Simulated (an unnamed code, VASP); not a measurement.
**Two plane-wave programs on HfSiO4**

```
Hf Si O
1.0
    -3.28625    3.28625    2.98160
     3.28625   -3.28625    2.98160
     3.28625    3.28625   -2.98160
Hf Si O
2 2 8
Direct
  0.00000 0.00000 0.00000
  0.75000 0.25000 0.50000
  0.50000 0.50000 0.00000
  0.25000 0.75000 0.50000
  0.68020 0.49570 0.81550
  0.24570 0.93020 0.31550
  0.68020 0.86470 0.18450
  0.61470 0.93020 0.68450
  0.06980 0.38530 0.31550
  0.50430 0.31980 0.18450
  0.06980 0.75430 0.68450
  0.13530 0.31980 0.81550
```

Alike in both runs: task relaxation of cell and atoms; functional revPBE; dispersion D3(BJ); k mesh 6 × 6 × 6; occupations fermi-dirac, width 0.05 eV; no spin polarisation.

```csv
,VASP,unnamed code
version,VASP 6.6.1,unnamed code
potentials or method,"VASP PAW PBE potentials, release 64 (Hf_pv, Si, O)",unnamed-code PAW
plane-wave cutoff (eV),600,420
valence electrons in the cell,76,108
```

VASP gave:

| Item | Value |
| --- | --- |
| gap on the k mesh at the Fermi level, each at its own relaxed structure (eV) | 5.47 |
| relaxed volume (Å³/atom) | 10.80 |
| relaxed length of the cell vector where the two differ most in proportion (Å) | 5.533 |

Problem. What did the unnamed code give for the same quantities?

Solution. gap on the k mesh at the Fermi level, each at its own relaxed structure (eV): 5.45; relaxed volume (Å³/atom): 10.92; relaxed length of the cell vector where the two differ most in proportion (Å): 5.553.

VASP's potentials were made for PBE, not for revPBE. VASP's potentials hold 76 valence electrons a cell and the unnamed code's 108, so a difference there can come from the potentials and not from the codes.

Neither program's run includes spin-orbit coupling. Noted on the unnamed code's run: the plane-wave basis is chosen anew once the cell has moved, so the energies of steps on either side of that aren't comparable.

Run times:

- unnamed code: 40 s of wall time on 4 threads of an Arm Neoverse V1, started by `dft run input.yaml --threads 4 --pin off --max-ram 11264MiB --backend cpu --events-out ev --progress --plain --runs-dir out`.

Each run was timed once on a shared host, so it is rough. The unnamed code's time covers its whole relaxation, of 8 steps. The unnamed code was a development build.
